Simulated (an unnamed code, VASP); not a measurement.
## One calculation of Rh, two programs

INCAR

```
SYSTEM = Rh
ALGO = Fast
EDIFF = 1E-6
ENCUT = 520
ISIF = 2
ISMEAR = 0
LASPH = .True.
LCHARG = .True.
LELF = .True.
LREAL = .False.
LVHAR = .True.
LWAVE = .False.
NBANDS = 38
NELM = 100
PREC = Accurate
SIGMA = 0.15
```

File KPOINTS:

```
k-points
0
Gamma
  18 18 6
  0 0 0
```

The input POSCAR:

```
Rh
1.0
    2.8520348341      0.0000000000      0.0000000000
   -1.4260174171      2.1325709599      0.0000000000
    0.0000000000      0.0000000000      8.6668814394
Rh
4
Direct
    0.0000000000      0.0000000000      0.0000000000
    0.3333333333      0.6666666667      0.2500000000
    0.0000000000      0.0000000000      0.5000000000
    0.6666666667      0.3333333333      0.7500000000
```

Input for the unnamed code:

```yaml
crystal:
  lattice:
    - [2.8520348341, 0.0, 0.0]
    - [-1.4260174171, 2.1325709599, 0.0]
    - [0.0, 0.0, 8.6668814394]
  atoms:
    - { symbol: Rh, position: [0.0, 0.0, 0.0] }
    - { symbol: Rh, position: [0.3333333333, 0.6666666667, 0.25] }
    - { symbol: Rh, position: [0.0, 0.0, 0.5] }
    - { symbol: Rh, position: [0.6666666667, 0.3333333333, 0.75] }
basis:
  ecutwfc: 420
kpoints:
  mp_grid: { grid: [18, 18, 6] }
hamiltonian:
  xc: lda
  pseudopotentials: { kind: paw, paw: { folder: soft_1 } }
scf:
  occupations: { method: gaussian, width: 0.15 }
output:
  forces: true
  stress: true
  eigenvalues: true
```

Change from the starting cell: strain +e along x and -e along y +0.0733, strain +e along z and -e/2 along x and y +0.0000.

Alike in both runs: task single point; functional LDA; k mesh 18 × 18 × 6; occupations gaussian, width 0.15 eV; no spin polarisation.

```csv
,VASP,unnamed code
version,VASP 6.6.1,unnamed code
potentials or method,"VASP PAW LDA potentials, release 64 (Rh_pv), cutoff 520 eV","scalar-relativistic, plane waves, PAW"
valence electrons in the cell,60,68
```

```csv
,VASP,unnamed code,unnamed code less VASP
gap on the k mesh at the Fermi level (eV),none,none,-
pressure (GPa),7.3,6.3,-0.95
"traceless stress, the component that is largest in VASP (GPa)",23.44,23.39,-0.056
rms of the force components (eV/Å),0.170,0.167,-0.0026
```

LDA's correlation is that of Perdew and Zunger in VASP and of Perdew and Wang (1992) in the unnamed code. Atom by atom the forces differ by 0.003 eV/Å (rms over components). A gap of «none» marks a metal or a gap that the smearing closes. VASP's potentials hold 60 valence electrons a cell and the unnamed code's 68, so a difference there can come from the potentials and not from the codes.

Cost of the runs:

- unnamed code: 33 s of wall time on 2 threads of an Arm Neoverse N1, started by `dft run input.yaml --threads 2 --pin off --max-ram 4096MiB --backend cpu --events-out ev --progress --plain --runs-dir out`.

Each run was timed once on a host shared with other jobs, which can slow it. A run may also have computed things that aren't shown. The unnamed code was a development build. These times show the scale of the cost.
